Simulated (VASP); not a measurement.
Crystal: In3Sb.

```
CELL_PARAMETERS angstrom
4.83696 0.00000 0.00000
0.00000 4.83696 0.00000
0.00000 0.00000 4.83696
ATOMIC_POSITIONS crystal
In 0.50000 0.50000 0.00000
In 0.50000 0.00000 0.50000
In 0.00000 0.50000 0.50000
Sb 0.00000 0.00000 0.00000
```

Base run:

```yaml
Program: VASP 6.6.1
Functional: PBEsol
Potentials_or_basis: VASP PAW PBE potentials, release 64 (In_d, Sb)
Cutoff: 520 eV
k_mesh: 10 × 10 × 10
Occupations: fermi-dirac, width 0.5 eV
Spin: no spin polarisation
```

Its results: band gap on the k mesh zero (bands 22 and 23 overlap by 3.47 eV); pressure -2.1 GPa.

The run is repeated on the same cell with these changes: occupations from fermi-dirac, width 0.5 eV to fermi-dirac, width 0.01 eV. What comes out?

Band gap on the k mesh zero (bands 22 and 23 overlap by 3.54 eV); pressure -2.7 GPa.

Caveats: the PAW data sets were made with another functional, which shifts forces and pressure a little; spin-orbit coupling is left out, which moves the levels of the heavy elements; so wide a smearing shifts energies and pressures (at least some runs).

Cost: of two timed runs behind this (PBEsol single point; inputs of 4 atoms), the shorter took 59 s of wall time and the longer 65 s, on one MPI rank of Intel Xeon 6975P-C (Granite Rapids). Launch command: `mpirun -np 1 vasp_std > vasp.out`. The hosts were shared, so the times are rough.
